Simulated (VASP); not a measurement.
# Fe (Fm-3m) in VASP: further runs

The runs below take Fe through single point, with revPBE.

Program: VASP 6.6.1. These are calculated values, not measurements. Logs are shortened: lines on timing, memory, paths and dates and some standing lists are left out, and cuts for length are marked.

**1. The cell of the first run**

Symmetry: Fm-3m, No. 225, cubic system. The conventional cell has a = 3.602 Å, b = 3.602 Å, c = 3.602 Å, α = 90.00°, β = 90.00°, γ = 90.00°. Within 3.4 Å of Fe (site symmetry m-3m) lie 12 Fe at 2.55 Å.

**2. Single point, revPBE (volume scaled by 1.12)**

The input, INCAR:

```
PREC = Accurate ; ENCUT = 520
EDIFF = 1E-6 ; ISMEAR = -1
SIGMA = 0.1 ; LREAL = F
LASPH = T ; NELM = 80
ALGO = Normal ; ISIF = 2
LWAVE = F ; LCHARG = F
GGA = RE ; NBANDS = 10
```

The input, KPOINTS:

```
regular mesh
0
Gamma
  17 17 17
```

The input, POSCAR:

```
Fe
1.0
    0.0000000000      1.8011463010      1.8011463010
    1.8011463010      0.0000000000      1.8011463010
    1.8011463010      1.8011463010      0.0000000000
Fe
1
Direct
    0.0000000000      0.0000000000      0.0000000000
```

Potentials or basis: VASP PAW PBE potentials, release 64 (Fe).

Run with:

```bash
> cat potpaw_PBE.64/Fe/POTCAR > POTCAR
> mpirun -np 1 vasp_std > vasp.out
```

OUTCAR:

```text
PREC = Accurate
   ENCUT = 520
   EDIFF = 1E-6
   ISMEAR = -1
   LREAL = F
   LASPH = T
   NELM = 80
   ISIF = 2
   GGA = RE

 ion  position               nearest neighbor table
   1  0.000  0.000  0.000-

  LATTYP: Found a face centered cubic cell.
 ALAT       =     3.6022926020

  Lattice vectors:

 A1 = (   0.0000000000,   1.8011463010,   1.8011463010)
 A2 = (   1.8011463010,   0.0000000000,   1.8011463010)
 A3 = (   1.8011463010,   1.8011463010,   0.0000000000)

Analysis of symmetry for initial positions (statically):
=====================================================================
 Subroutine PRICEL returns:
 Original cell was already a primitive cell.

 Routine SETGRP: Setting up the symmetry group for a
 face centered cubic supercell.

 Subroutine GETGRP returns: Found 48 space group operations
 (whereof 48 operations were pure point group operations)
 out of a pool of 48 trial point group operations.

The static configuration has the point symmetry O_h .

Analysis of symmetry for dynamics (positions and initial velocities):
=====================================================================
 Subroutine PRICEL returns:
 Original cell was already a primitive cell.

 Routine SETGRP: Setting up the symmetry group for a
 face centered cubic supercell.

 Subroutine GETGRP returns: Found 48 space group operations
 (whereof 48 operations were pure point group operations)
 out of a pool of 48 trial point group operations.

The dynamic configuration has the point symmetry O_h .

 Subroutine INISYM returns: Found 48 space group operations
 (whereof 48 operations are pure point group operations),
 and found     1 'primitive' translations

----------------------------------------------------------------------------------------

                                     Primitive cell

  volume of cell :      11.6863

  direct lattice vectors                    reciprocal lattice vectors
     0.000000000  1.801146301  1.801146301    -0.277600992  0.277600992  0.277600992
     1.801146301  0.000000000  1.801146301     0.277600992 -0.277600992  0.277600992
     1.801146301  1.801146301  0.000000000     0.277600992  0.277600992 -0.277600992

  length of vectors
     2.547205527  2.547205527  2.547205527     0.480819022  0.480819022  0.480819022
[... 79 lines left out ...]
   EDIFF  = 0.1E-05   stopping-criterion for ELM
   LREAL  =      F    real-space projection
   EDIFFG = 0.1E-04   stopping-criterion for IOM
   NSW    =      0    number of steps for IOM
   IBRION =     -1    ionic relax: 0-MD 1-quasi-New 2-CG
   NFREE  =      0    steps in history (QN), initial steepest desc. (CG)
   ISIF   =      2    stress and relaxation
   ISYM   =      2    0-nonsym 1-usesym 2-fastsym
   POTIM  = 0.5000    time-step for ionic-motion
   TEBEG  =    0.0;   TEEND  =   0.0 temperature during run
   PSTRESS=    0.0 pullay stress
   NELECT =       8.0000    total number of electrons
   NUPDOWN=      -1.0000    fix difference up-down
   EMIN   =  10.00;   EMAX   =-10.00  energy-range for DOS
   EFERMI =   0.00;   METHOD = LEGACY
   ISMEAR =    -1;   SIGMA  =   0.10  broadening in eV -4-tet -1-fermi 0-gaus
   EFERMI_NEDOS =   21; number of points for ismear=-14 and -15
   IALGO  =     38    algorithm
   IMIX   =      4    mixing-type and parameters
     AMIX     =   0.40;   BMIX     =  1.00
     AMIX_MAG =   1.60;   BMIX_MAG =  1.00
  volume/ion in A,a.u.               =      11.69        78.86
  Fermi-wavevector in a.u.,A,eV,Ry     =   1.442821  2.726537 28.323696  2.081733
  Thomas-Fermi vector in A             =   2.561298
   LORBIT       =      0    0 simple, 1 ext, 2 COOP (PROOUT), +10 PAW based schemes
   GGA     = RE    functional components
   LHFCALC =     F    Hartree Fock is set to
   AEXX    =    0.0000 exact exchange contribution
   IVDW    =     0    specifies the selected vdW correction
   LEPSILON=     F    determine dielectric tensor
   LRPA    =     F    only Hartree local field effects (RPA)
 non-spin polarized calculation
  energy-cutoff  :      520.00
  volume of cell :       11.69
 maximum number of plane-waves:       331
   NGX =  9   NGY =  9   NGZ =  9

 number of electron       8.0000003 magnetization

 Free energy of the ion-electron system (eV)
  ---------------------------------------------------
  ext. energy  EPLUGINS =         0.00000000
  ---------------------------------------------------
  free energy    TOTEN  =        -7.55751936 eV

  energy without entropy =       -7.48570966  energy(sigma->0) =       -7.52161451

 E-fermi :   5.5045     XC(G=0): -12.9435

 val. band max:        5.4985597460   @ k =   0.2353   0.0000   0.0000
 cond. band min:       5.5085205328   @ k =   0.1765   0.0588   0.0000
 fundamental gap:      0.0099607868
 Fermi energy:         5.5045417674

 k-point     1 :       0.0000    0.0000    0.0000
  band No.  band energies     occupation
      1      -2.5833      2.00000
      2       4.1651      2.00000
      3       4.1651      2.00000
      4       4.1651      2.00000
      5       5.4340      1.33890
      6       5.4340      1.33890
      7      27.6632      0.00000
      8      32.2715      0.00000
      9      32.2715      0.00000
     10      32.2715      0.00000
[... 287 lines left out ...]
 k-point    24 :      -0.1176    0.0588    0.0000
  band No.  band energies     occupation
      1      -1.7638      2.00000
      2       3.8965      2.00000
      3       4.3599      1.99998
      4       4.3624      1.99998
      5       5.2566      1.84532
      6       5.4838      1.10344
      7      25.4256      0.00000
      8      27.7598      0.00000
      9      30.8527      0.00000
     10      32.8848      0.00000

 [... further k-points ...]

------------------------ aborting loop because EDIFF is reached ----------------------------------------

  FORCE on cell =-STRESS in cart. coord.  units (eV):
  Direction    XX          YY          ZZ          XY          YZ          ZX
  --------------------------------------------------------------------------------------
  -------------------------------------------------------------------------------------
  Total       -1.7037897     -1.7037897     -1.7037897     -0.0000000      0.0000000      0.0000000
  in kB     -233.5874972   -233.5874972   -233.5874972     -0.0000000      0.0000000      0.0000000
  external PRESSURE =    -233.5874972 kB  Pullay stress =       0.0000000 kB

 VOLUME and BASIS-vectors are now :
 -----------------------------------------------------------------------------
  energy-cutoff  :      520.00
  volume of cell :       11.69
      direct lattice vectors                 reciprocal lattice vectors
     0.000000000  1.801146301  1.801146301    -0.277600992  0.277600992  0.277600992
     1.801146301  0.000000000  1.801146301     0.277600992 -0.277600992  0.277600992
     1.801146301  1.801146301  0.000000000     0.277600992  0.277600992 -0.277600992

 POSITION                                       TOTAL-FORCE (eV/Angst)
 -----------------------------------------------------------------------------------
      0.00000      0.00000      0.00000        -0.000000     -0.000000      0.000000
 -----------------------------------------------------------------------------------
    total drift:                                0.000000      0.000000      0.000000

  FREE ENERGIE OF THE ION-ELECTRON SYSTEM (eV)
  ---------------------------------------------------
  free  energy   TOTEN  =        -7.5575193558 eV

  energy  without entropy=       -7.4857096636  energy(sigma->0) =       -7.52161451
```

OSZICAR:

```text
N       E                     dE             d eps       ncg     rms          rms(c)
DAV:   1     0.176598427473E+02    0.17660E+02   -0.43017E+03  3460   0.102E+03
DAV:   2    -0.862006278506E+01   -0.26280E+02   -0.24917E+02  3330   0.129E+02
DAV:   3    -0.914483861633E+01   -0.52478E+00   -0.51905E+00  3792   0.237E+01
DAV:   4    -0.914704049651E+01   -0.22019E-02   -0.22015E-02  3602   0.139E+00
DAV:   5    -0.914705734749E+01   -0.16851E-04   -0.16851E-04  3544   0.119E-01    0.107E+01
DAV:   6    -0.776701596573E+01    0.13800E+01   -0.16614E+01  3602   0.600E+01    0.338E+00
DAV:   7    -0.757378973254E+01    0.19323E+00   -0.15084E+00  3652   0.172E+01    0.712E-01
DAV:   8    -0.756179828011E+01    0.11991E-01   -0.13092E-02  4816   0.122E+00    0.309E-01
DAV:   9    -0.755752952041E+01    0.42688E-02   -0.41329E-03  4160   0.403E-01    0.600E-02
DAV:  10    -0.755752124379E+01    0.82766E-05   -0.34248E-05  4198   0.728E-02    0.268E-02
DAV:  11    -0.755751928012E+01    0.19637E-05   -0.63966E-07  2260   0.806E-03    0.108E-03
DAV:  12    -0.755751935583E+01   -0.75710E-07   -0.37341E-08  1730   0.282E-03
   1 F= -.75575194E+01 E0= -.75216145E+01  d E =-.718097E-01
```

stdout:

```text
POSCAR found type information on POSCAR Fe
 POSCAR found :  1 types and       1 ions
 scaLAPACK will be used
 -----------------------------------------------------------------------------
|                                                                             |
|                                                                             |
|     You enforced a specific xc type in the INCAR file but a different       |
|     I HOPE YOU KNOW WHAT YOU ARE DOING!                                     |
|                                                                             |
 -----------------------------------------------------------------------------

 LDA part: xc-table for (Slater+PW92), standard interpolation
 POSCAR, INCAR and KPOINTS ok, starting setup
 FFT: planning ... GRIDC
 FFT: planning ... GRID_SOFT
 FFT: planning ... GRID
 WAVECAR not read
 entering main loop
```

Run time: 9 s. Hardware: 1 thread of Intel Xeon Platinum 8559C (Emerald Rapids), shared host; peak memory 0.13 GiB.

Results:

```yaml
Free_energy: -7.5575 eV
Pressure: -23.4 GPa
Band_gap_on_the_k_mesh: zero (band 4 reaches 6.51 eV, above the bottom of band 5 at 4.88 eV)
```

Levels at points of the mesh, in eV from the Fermi level:
```csv
k point,band 1,band 2,band 3,band 4,band 5,band 6,band 7,band 8,band 9
"(0.00, 0.00, 0.00)",-8.09,-1.34,-1.34,-1.34,-0.07,-0.07,22.16,26.77,26.77
```

Caveat: the cell differs from its parent crystal (volume scaled by 1.12); the PAW data sets were made with another functional, which shifts forces and pressure a little; the run has no spin polarisation.

**3. Single point, revPBE**

This run uses another cell than the first one, of 10.43 Å³/atom, 0.893 times its volume.

The input, INCAR:

```
PREC = Accurate
ENCUT = 520
EDIFF = 1E-6
ISMEAR = -1
SIGMA = 0.1
LREAL = False
LASPH = True
NELM = 100
ALGO = Normal
ISIF = 2
LWAVE = False
LCHARG = True
GGA = RE
LELF = True
LVHAR = True
NBANDS = 10
```

The input, KPOINTS:

```
regular mesh
0
Gamma
  25 25 25
```

The input, POSCAR:

```
Fe
1.0
    0.0000000000      1.7343749128      1.7343749128
    1.7343749128      0.0000000000      1.7343749128
    1.7343749128      1.7343749128      0.0000000000
Fe
1
Direct
    0.0000000000      0.0000000000      0.0000000000
```

Potentials or basis: VASP PAW PBE potentials, release 64 (Fe).

Run with:

```bash
> cat potpaw_PBE.64/Fe/POTCAR > POTCAR
> mpirun -np 1 vasp_std > vasp.out
```

Wall time 20 s (1 thread of Intel Xeon Platinum 8559C (Emerald Rapids), shared host); peak memory 0.16 GiB.

Results (log left out):

```yaml
Free_energy: -7.6618 eV
Pressure: -0.5 GPa
Band_gap_on_the_k_mesh: zero (band 4 reaches 7.89 eV, above the bottom of band 5 at 5.87 eV)
```

Levels at points of the mesh, in eV from the Fermi level:
| k point | band 2 | band 3 | band 4 | band 5 | band 6 | band 7 |
| --- | --- | --- | --- | --- | --- | --- |
| (0.00, 0.00, 0.00) | -1.58 | -1.58 | -1.58 | -0.08 | -0.08 | 23.12 |

Caveat: the PAW data sets were made with another functional, which shifts forces and pressure a little; the run has no spin polarisation. Spin polarisation is off, so any magnetic state and its effect on volume and gap are missing.
